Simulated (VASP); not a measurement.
# Al15N16 (a cell with a defect) in VASP: notebook

Al15N16 (a cell with a defect) is run at these levels: PBE; tasks: single point.

All numbers are computed with VASP 6.6.1; they aren't measurements. Logs are shortened: lines on timing, memory, paths and dates and some standing lists are left out, and cuts for length are marked.

**1. The cell of the first run**

The cell holds a defect, 31 atoms: a = 6.260 Å, b = 6.260 Å, c = 10.036 Å, α = 90.00°, β = 90.00°, γ = 120.00°.

**2. Single point, PBE, collinear spin**

File INCAR:

```
ALGO     = Normal         # electronic algorithm
EDIFF    = 1E-6           # SCF threshold, eV
ENCUT    = 520            # plane-wave cutoff, eV
GGA      = PE             # functional
GGA_COMPAT= F            
ISIF     = 2              # what is computed and relaxed
ISMEAR   = -1             # smearing method
ISPIN    = 2              # spin polarisation
LASPH    = T              # aspherical terms in the spheres
LCHARG   = F              # write CHGCAR
LORBIT   = 11             # projections on sites
LREAL    = Auto         
LWAVE    = F              # write WAVECAR
MAGMOM   = 0 0 0 0 0 0 0 0 0 0 0 0 0 0 0 -0.29 0.51 0.01 -0.06 -0.02 0.51 -0.05 -0.06 -0.02 0.51 -0.05 -0.06 -0.02 -0.05 -0.05 -0.03 # initial moments
NBANDS   = 88             # bands
NELM     = 200            # most SCF steps
NUPDOWN  = 1.0            # fixed moment
PREC     = Accurate       # precision mode
SIGMA    = 0.01           # smearing width, eV
```

File KPOINTS:

```
k-points
0
Gamma
  1 1 1
```

File POSCAR:

```
Al15N16
1.0
    6.2604124000      0.0000000600      0.0000000000
   -3.1302062500      5.4216761500      0.0000000000
    0.0000000000      0.0000000000     10.0361163400
Al N
15 16
Direct
    0.1647390700      0.3352251840      0.5030037357
    0.3334699476      0.1665086674      0.7419792185
    0.1672239763      0.3327432513      0.9941939286
    0.3372253855      0.6683805090      0.2515715172
    0.1647415781      0.8290561462      0.5030088710
    0.3350578652      0.6672993317      0.7496823962
    0.1672348918      0.8340296569      0.9941893335
    0.8315778621      0.1627452239      0.2515736252
    0.6708981700      0.3352197682      0.5030064086
    0.8326758366      0.1649170097      0.7496822244
    0.6659384947      0.3327408578      0.9941930435
    0.8315937115      0.6683777970      0.2515703465
    0.6668002570      0.8331666129      0.4983589706
    0.8326820316      0.6673014129      0.7496863937
    0.6668051425      0.8331716122      0.9981936613
    0.3334568202      0.1665020578      0.4915035095
    0.1486925710      0.3512675795      0.1833211032
    0.3334628738      0.1665069682      0.9384262837
    0.1641846390      0.3357862896      0.6977495280
    0.3327693339      0.6661533180      0.4427792874
    0.1487118308      0.7969818239      0.1833200875
    0.3365880786      0.6680599808      0.9404066557
    0.1641903585      0.8279444326      0.6977528808
    0.8338097227      0.1671989897      0.4427807914
    0.7029771968      0.3512562217      0.1833231830
    0.8319090483      0.1633922262      0.9404074371
    0.6720293113      0.3357875601      0.6977561788
    0.8338145171      0.6661506292      0.4427760553
    0.6668050520      0.8331676487      0.1962989783
    0.8319166883      0.6680599162      0.9404123869
    0.6668064237      0.8331690094      0.6898085610
```

Potentials or basis: VASP PAW PBE potentials, release 64 (Al, N).

Started as:

```
> cat potpaw_PBE.64/Al/POTCAR potpaw_PBE.64/N/POTCAR > POTCAR
> mpirun -np 1 vasp_gam > vasp.out
```

OUTCAR:

```text
EDIFF = 1E-6
   ENCUT = 520
   GGA = PE
   ISIF = 2
   ISMEAR = -1
   ISPIN = 2
   LASPH = T
   LORBIT = 11
   LREAL = Auto
   NELM = 200
   NUPDOWN = 1.0
   PREC = Accurate

 ion  position               nearest neighbor table
   1  0.165  0.335  0.503-  16 1.83  20 1.89  24 1.89  19 1.95   2 3.02  10 3.06   6 3.06   5 3.09
                             9 3.09   4 3.10   8 3.10  13 3.13  13 3.13   9 3.17   5 3.17
   2  0.333  0.167  0.742-  27 1.89  23 1.89  19 1.89  18 1.97  16 2.51   9 3.02   5 3.02   1 3.02
                            11 3.11   7 3.11   3 3.11   6 3.13  14 3.13  10 3.13  10 3.13  14 3.13
   3  0.167  0.333  0.994-  18 1.89  26 1.90  22 1.90  17 1.91  10 3.05   6 3.05   2 3.11  11 3.12
                             7 3.12  15 3.13  15 3.13   7 3.14  11 3.14   4 3.16   8 3.16
   4  0.337  0.668  0.252-  17 1.86  21 1.86  29 1.87  20 1.92  13 3.05   8 3.09  12 3.09   1 3.10
                             5 3.10  15 3.11   3 3.16   7 3.16  12 3.17   8 3.17
   5  0.165  0.829  0.503-  16 1.83  28 1.89  20 1.89  23 1.95   2 3.02  14 3.06   6 3.06   1 3.09
                             9 3.09  12 3.10   4 3.10  13 3.13  13 3.13   9 3.17   1 3.17
   6  0.335  0.667  0.750-  23 1.87  19 1.87  31 1.90  22 1.91   7 3.05   3 3.05   5 3.06   1 3.06
                            15 3.07  13 3.10  10 3.12  14 3.12   2 3.13   2 3.13  14 3.15  10 3.15
   7  0.167  0.834  0.994-  18 1.89  30 1.90  22 1.90  21 1.91  14 3.05   6 3.05   2 3.11  11 3.12
                             3 3.12  15 3.13  15 3.13   3 3.14  11 3.14  12 3.16   4 3.16
   8  0.832  0.163  0.252-  25 1.86  17 1.86  29 1.87  24 1.92  13 3.05   4 3.09  12 3.09   9 3.10
                             1 3.10  15 3.11  11 3.16   3 3.16  12 3.17   4 3.17
   9  0.671  0.335  0.503-  16 1.83  24 1.89  28 1.89  27 1.95   2 3.02  10 3.06  14 3.06   1 3.09
[... 15 lines left out ...]
  18  0.333  0.167  0.938-   7 1.89  11 1.89   3 1.89   2 1.97
  19  0.164  0.336  0.698-  10 1.87   6 1.87   2 1.89   1 1.95
  20  0.333  0.666  0.443-   1 1.89   5 1.89  13 1.89   4 1.92
  21  0.149  0.797  0.183-   4 1.86  12 1.86   7 1.91
  22  0.337  0.668  0.940-  15 1.88   3 1.90   7 1.90   6 1.91
  23  0.164  0.828  0.698-  14 1.87   6 1.87   2 1.89   5 1.95
  24  0.834  0.167  0.443-   1 1.89   9 1.89  13 1.89   8 1.92
  25  0.703  0.351  0.183-   8 1.86  12 1.86  11 1.91
  26  0.832  0.163  0.940-  15 1.88   3 1.90  11 1.90  10 1.91
  27  0.672  0.336  0.698-  14 1.87  10 1.87   2 1.89   9 1.95
  28  0.834  0.666  0.443-   5 1.89   9 1.89  13 1.89  12 1.92
  29  0.667  0.833  0.196-  12 1.87   8 1.87   4 1.87  15 1.99
  30  0.832  0.668  0.940-  15 1.88   7 1.90  11 1.90  14 1.91
  31  0.667  0.833  0.690-  14 1.90  10 1.90   6 1.90  13 1.92

  LATTYP: Found a hexagonal cell.
 ALAT       =     6.2604124000
 C/A-ratio  =     1.6031078624

  Lattice vectors:

 A1 = (   6.2604124000,   0.0000000600,   0.0000000000)
 A2 = (  -3.1302062500,   5.4216761500,   0.0000000000)
 A3 = (   0.0000000000,   0.0000000000,  10.0361163400)

[... 221 lines left out ...]

 E-fermi :   5.9955     XC(G=0): -10.5376

 val. band max:        5.6993991935   @ k =   0.0000   0.0000   0.0000
 cond. band min:       5.9501784130   @ k =   0.0000   0.0000   0.0000
 fundamental gap:      0.2507792194
 Fermi energy:         5.7877581497

 spin component 1

 k-point     1 :       0.0000    0.0000    0.0000
  band No.  band energies     occupation
      1      -9.5984      1.00000
      2      -8.7836      1.00000
      3      -8.6612      1.00000
      4      -7.7007      1.00000
      5      -7.7006      1.00000
      6      -7.6105      1.00000
[... 66 lines left out ...]
     73      11.3434      0.00000
     74      11.5198      0.00000
 Fermi energy:         5.9955147726

 spin component 2

 k-point     1 :       0.0000    0.0000    0.0000
  band No.  band energies     occupation
      1      -9.6186      1.00000
      2      -8.7470      1.00000
      3      -8.5834      1.00000
      4      -7.7130      1.00000
      5      -7.7130      1.00000
      6      -7.6957      1.00000
[... 66 lines left out ...]
     73      11.3371      0.00000
     74      11.5678      0.00000
 [bands above 74 left out]

------------------------ aborting loop because EDIFF is reached ----------------------------------------

  FORCE on cell =-STRESS in cart. coord.  units (eV):
  Direction    XX          YY          ZZ          XY          YZ          ZX
  --------------------------------------------------------------------------------------
  -------------------------------------------------------------------------------------
  Total       15.2922629     15.2978137    -10.6056808      0.0037619      0.0009173     -0.0013754
  in kB       71.9250433     71.9511507    -49.8823526      0.0176935      0.0043144     -0.0064690
  external PRESSURE =      31.3312805 kB  Pullay stress =       0.0000000 kB

 VOLUME and BASIS-vectors are now :
 -----------------------------------------------------------------------------
  energy-cutoff  :      520.00
  volume of cell :      340.65
      direct lattice vectors                 reciprocal lattice vectors
     6.260412400  0.000000060  0.000000000     0.159733885  0.092222403  0.000000000
    -3.130206250  5.421676150  0.000000000    -0.000000002  0.184444804  0.000000000
     0.000000000  0.000000000 10.036116340     0.000000000  0.000000000  0.099640136

 POSITION                                       TOTAL-FORCE (eV/Angst)
 -----------------------------------------------------------------------------------
     -0.01799      1.81748      5.04820        -0.005823      0.002899     -0.002008
      1.56645      0.90276      7.44659        -0.000935      0.000484     -0.000769
      0.00534      1.80403      9.97785        -0.003237      0.001903      0.005198
      0.01900      3.62374      2.52480         0.003454      0.001757      0.002458
     -1.56377      4.49487      5.04826         0.000473     -0.005677     -0.002599
      0.00882      3.61788      7.52390         0.000309      0.000473     -0.000376
[... 23 lines left out ...]
      3.11698      3.62200      9.43809         0.001092     -0.000603      0.000942
      1.56649      4.51717      6.92300        -0.000442      0.000362      0.006965
 -----------------------------------------------------------------------------------
    total drift:                                0.000599     -0.002127      0.029665

  FREE ENERGIE OF THE ION-ELECTRON SYSTEM (eV)
  ---------------------------------------------------
  free  energy   TOTEN  =      -217.7066661312 eV

  energy  without entropy=     -217.7066661001  energy(sigma->0) =     -217.70666612

 total charge

# of ion       s       p       d       tot
------------------------------------------
    1        0.342   0.449   0.000   0.792
    2        0.330   0.437   0.000   0.767
    3        0.340   0.441   0.000   0.781
    4        0.353   0.457   0.000   0.811
    5        0.342   0.449   0.000   0.792
    6        0.344   0.453   0.000   0.797
[... 23 lines left out ...]
   30        1.199   2.681   0.000   3.880
   31        1.195   2.680   0.000   3.875
--------------------------------------------------
tot         24.480  48.975   0.000  73.455

 magnetization (x)

# of ion       s       p       d       tot
------------------------------------------
    1        0.000   0.003   0.000   0.003
    2        0.001   0.001   0.000   0.002
    3       -0.001  -0.002   0.000  -0.003
    4       -0.003  -0.005   0.000  -0.008
    5        0.000   0.003   0.000   0.003
    6        0.001  -0.001   0.000  -0.000
[... 23 lines left out ...]
   30       -0.002  -0.037   0.000  -0.039
   31       -0.001  -0.020   0.000  -0.021
--------------------------------------------------
tot          0.009   0.700   0.000   0.709
```

OSZICAR:

```text
N       E                     dE             d eps       ncg     rms          rms(c)
DAV:   1     0.880308912526E+03    0.88031E+03   -0.65939E+04   352   0.134E+03
DAV:   2    -0.160531784722E+03   -0.10408E+04   -0.96854E+03   464   0.306E+02
[... 15 lines left out ...]
DAV:  18    -0.217706814402E+03   -0.17546E-03   -0.30456E-03   424   0.185E-01    0.110E-01
DAV:  19    -0.217706720798E+03    0.93604E-04   -0.16942E-04   416   0.495E-02    0.753E-02
DAV:  20    -0.217706676346E+03    0.44452E-04   -0.27791E-04   392   0.483E-02    0.306E-02
DAV:  21    -0.217706665326E+03    0.11020E-04   -0.55759E-05   416   0.270E-02    0.153E-02
DAV:  22    -0.217706665953E+03   -0.62734E-06   -0.15671E-05   424   0.131E-02    0.126E-02
DAV:  23    -0.217706666131E+03   -0.17804E-06   -0.47500E-06   400   0.828E-03
   1 F= -.21770667E+03 E0= -.21770667E+03  d E =-.310815E-07  mag=     1.0000
```

stdout:

```text
POSCAR found type information on POSCAR AlN
 POSCAR found :  2 types and      31 ions
 scaLAPACK will be used
 LDA part: xc-table for (Slater+PW92), standard interpolation
 POSCAR, INCAR and KPOINTS ok, starting setup
 FFT: planning ... GRIDC
 FFT: planning ... GRID_SOFT
 FFT: planning ... GRID
 WAVECAR not read
 entering main loop
```

It took 4 min on 1 thread of Intel Xeon (Emerald Rapids), shared host; peak memory 0.56 GiB.

What came out:

- Free energy: -217.7067 eV
- Pressure: 3.1 GPa
- Largest force: 0.010 eV/Å
- Net moment: 1.00 μB per cell
- Site moments: Al +0.00, -0.00, -0.01 (each value once); N -0.26, +0.45, +0.01, -0.05, -0.01, -0.04, -0.02 (each value once) μB
- Valence electrons inside the program's atomic spheres: Al 0.79, 0.77, 0.78, 0.81, 0.80 (each value once); N 3.83, 3.75, 3.87, 3.88 (each value once)

Forces in eV/Å, atoms in the order of the input:
```
Al  -0.006  0.003 -0.002
Al  -0.001  0.000 -0.001
Al  -0.003  0.002  0.005
Al   0.003  0.002  0.002
Al   0.000 -0.006 -0.003
Al   0.000  0.000  0.000
Al   0.001 -0.003  0.007
Al   0.001 -0.004  0.002
Al   0.005  0.002 -0.002
Al  -0.001  0.000  0.000
Al   0.004  0.001  0.006
Al  -0.002  0.002  0.000
Al   0.000  0.000 -0.006
Al  -0.002  0.000  0.000
Al   0.000  0.000  0.002
N    0.000  0.000 -0.010
N   -0.002  0.001 -0.004
N    0.000  0.000  0.004
N    0.001  0.000  0.004
N   -0.004 -0.002 -0.005
N    0.000 -0.002 -0.004
N   -0.002 -0.001  0.001
N    0.000  0.001  0.004
N    0.000  0.004 -0.005
N    0.002  0.002 -0.004
N    0.000  0.001  0.001
N    0.000  0.000  0.003
N    0.003 -0.002 -0.004
N    0.000  0.000 -0.001
N    0.001 -0.001  0.001
N    0.000  0.000  0.007
```

Caveat: the k points lie up to 1.16 Å⁻¹ apart, too coarse for converged energies, forces and pressures; the total moment is fixed, so each spin has its own Fermi level and the state may be an excited one.

**3. Single point, PBE**

File INCAR:

```
SYSTEM = Al15N16
PREC = Accurate
ENCUT = 520
EDIFF = 1E-6
ISMEAR = -1
SIGMA = 0.01
LREAL = Auto
LASPH = .True.
NELM = 120
ALGO = Normal
ISIF = 2
LWAVE = .False.
LCHARG = .True.
GGA = PE
LELF = .True.
LVHAR = .True.
NBANDS = 84
NELECT = 128.0
GGA_COMPAT = .False.
```

File KPOINTS:

```
Automatic mesh
0
Gamma
  1 1 1
  0 0 0
```

File POSCAR:

```
Al15N16
1.0
    6.2604124000      0.0000000600      0.0000000000
   -3.1302062500      5.4216761500      0.0000000000
    0.0000000000      0.0000000000     10.0361163400
Al N
15 16
Direct
    0.1656057543      0.3354256027      0.4997915359
    0.3334618348      0.1675690238      0.7266708309
    0.1694372616      0.3315932085      1.0049252777
    0.3228749181      0.6623014509      0.2416514434
    0.1655869587      0.8318469907      0.4997890449
    0.3322780148      0.6669817378      0.7528383235
    0.1694383741      0.8395632391      1.0049178047
    0.8387285175      0.1781535678      0.2416514434
    0.6691833046      0.3354438571      0.4997885467
    0.8340494876      0.1687533384      0.7528381242
    0.6614692462      0.3315935719      1.0049170076
    0.8387290495      0.6623029208      0.2416481553
    0.6667808405      0.8342491943      0.4928756137
    0.8340374228      0.6669944589      0.7528348361
    0.6667763450      0.8342536210      1.0035975729
    0.3334650723      0.1675684705      0.5074527663
    0.1565901145      0.3444388670      0.1862984582
    0.3334513948      0.1675800905      0.9310472979
    0.1597698673      0.3412616208      0.6959759895
    0.3325277991      0.6671075291      0.4413110460
    0.1565994562      0.8138914735      0.1862933765
    0.3389364263      0.6703270131      0.9418369297
    0.1597546343      0.8201788280      0.6959737974
    0.8339230820      0.1685021246      0.4413114446
    0.6871419352      0.3444322212      0.1862936754
    0.8307037816      0.1620945121      0.9418382250
    0.6808520447      0.3412767395      0.6959744949
    0.8339083316      0.6671228325      0.4413126403
    0.6667783722      0.8342528832      0.1967957458
    0.8306944033      0.6703371521      0.9418316488
    0.6667826157      0.8342482721      0.6886417779
```

Potentials or basis: VASP PAW PBE potentials, release 64 (Al, N).

Started as:

```
> cat potpaw_PBE.64/Al/POTCAR potpaw_PBE.64/N/POTCAR > POTCAR
> mpirun -np 1 vasp_gam > vasp.out
```

OUTCAR:

```text
SYSTEM = Al15N16
   PREC = Accurate
   ENCUT = 520
   EDIFF = 1E-6
   ISMEAR = -1
   LREAL = Auto
   LASPH = .True.
   NELM = 120
   ISIF = 2
   GGA = PE
   NELECT = 128.0

 ion  position               nearest neighbor table
   1  0.166  0.335  0.500-  16 1.82  20 1.89  24 1.89  19 1.97   2 2.92   5 3.11   9 3.11  10 3.11
                             6 3.11  13 3.13  13 3.13   4 3.14   8 3.14   9 3.15   5 3.15
   2  0.333  0.168  0.727-  19 1.91  27 1.91  23 1.91  18 2.05  16 2.20   1 2.92   5 2.92   9 2.92
                             6 3.14  10 3.14  14 3.14  14 3.14  10 3.14   6 3.14  11 3.31   7 3.31
   3  0.169  0.332  0.005-  17 1.83  18 1.93  26 1.94  22 1.94   4 2.98   8 2.98   7 3.08  11 3.08
                            10 3.12   6 3.12  15 3.13  15 3.13  11 3.18   7 3.18   2 3.31
   4  0.323  0.662  0.242-  17 1.81  21 1.81  29 1.92  20 2.00   3 2.98   7 2.98  15 3.03  12 3.03
                             8 3.03  13 3.14   5 3.14   1 3.14   8 3.23  12 3.23
   5  0.166  0.832  0.500-  16 1.82  28 1.89  20 1.89  23 1.97   2 2.92   9 3.11   1 3.11  14 3.11
                             6 3.11  13 3.13  13 3.13   4 3.14  12 3.14   1 3.15   9 3.15
   6  0.332  0.667  0.753-  19 1.86  23 1.86  22 1.90  31 1.92  15 3.10   1 3.11   5 3.11   3 3.12
                             7 3.12  10 3.12  14 3.12  14 3.14   2 3.14   2 3.14  10 3.14  13 3.18
   7  0.169  0.840  0.005-  21 1.83  18 1.93  22 1.94  30 1.94   4 2.98  12 2.98   3 3.08  11 3.08
[... 340 lines left out ...]

------------------------ aborting loop because EDIFF is reached ----------------------------------------

  FORCE on cell =-STRESS in cart. coord.  units (eV):
  Direction    XX          YY          ZZ          XY          YZ          ZX
  --------------------------------------------------------------------------------------
  -------------------------------------------------------------------------------------
  Total       46.5338012     46.5319636     11.4575824     -0.0015914     -0.0002125      0.0003680
  in kB      218.8652977    218.8566551     53.8891543     -0.0074849     -0.0009993      0.0017308
  external PRESSURE =     163.8703690 kB  Pullay stress =       0.0000000 kB

 VOLUME and BASIS-vectors are now :
 -----------------------------------------------------------------------------
  energy-cutoff  :      520.00
  volume of cell :      340.65
      direct lattice vectors                 reciprocal lattice vectors
     6.260412400  0.000000060  0.000000000     0.159733885  0.092222403  0.000000000
    -3.130206250  5.421676150  0.000000000    -0.000000002  0.184444804  0.000000000
     0.000000000  0.000000000 10.036116340     0.000000000  0.000000000  0.099640136

 POSITION                                       TOTAL-FORCE (eV/Angst)
 -----------------------------------------------------------------------------------
     -0.01319      1.81857      5.01597        -0.001088      0.000628      0.001952
      1.56308      0.90850      7.29295        -0.001812      0.001046     -0.004384
      0.02279      1.79779      0.04943         0.001493     -0.000862     -0.015874
     -0.05181      3.59078      2.42524         0.008866      0.004462      0.014641
     -1.56721      4.51000      5.01594         0.001707     -0.002743      0.003129
     -0.00759      3.61616      7.55557        -0.005326     -0.001217     -0.002756
[... 23 lines left out ...]
      3.10220      3.63435      9.45233         0.001058     -0.000611      0.001178
      1.56297      4.52302      6.91129        -0.000085      0.000049      0.005147
 -----------------------------------------------------------------------------------
    total drift:                                0.014525      0.032590      0.013207

  FREE ENERGIE OF THE ION-ELECTRON SYSTEM (eV)
  ---------------------------------------------------
  free  energy   TOTEN  =      -197.0009705862 eV

  energy  without entropy=     -197.0009705862  energy(sigma->0) =     -197.00097059
```

It took 92 s on 1 thread of AMD EPYC (Zen 4), shared host; peak memory 0.38 GiB.

What came out:

```yaml
Free_energy: -197.0010 eV
Largest_force: 0.018 eV/Å
```

Forces on the atoms (eV/Å):
```
Al  -0.001  0.001  0.002
Al  -0.002  0.001 -0.004
Al   0.001 -0.001 -0.016
Al   0.009  0.004  0.015
Al   0.002 -0.003  0.003
Al  -0.005 -0.001 -0.003
Al  -0.001  0.000 -0.014
Al   0.001 -0.010  0.015
Al   0.003  0.000  0.003
Al  -0.002  0.005 -0.003
Al  -0.001  0.001 -0.014
Al  -0.007  0.004  0.013
Al   0.000  0.000 -0.006
Al   0.003 -0.001 -0.003
Al  -0.002  0.001  0.000
N    0.000  0.000 -0.006
N    0.000  0.000  0.005
N   -0.001  0.001  0.008
N    0.004 -0.002 -0.002
N   -0.002 -0.001 -0.005
N    0.000 -0.002  0.005
N    0.000  0.000  0.000
N    0.000  0.005 -0.002
N    0.000  0.002 -0.005
N    0.001  0.001  0.005
N    0.000  0.000  0.000
N   -0.004 -0.003 -0.002
N    0.002 -0.001 -0.005
N    0.000  0.000  0.009
N    0.001 -0.001  0.001
N    0.000  0.000  0.005
```

Caveat: the k points lie up to 1.16 Å⁻¹ apart, too coarse for converged energies, forces and pressures; the cell carries a net charge on a neutralising background, which shifts energy and pressure; the cell is charged against a uniform background, so pressure and absolute levels hang on convention.
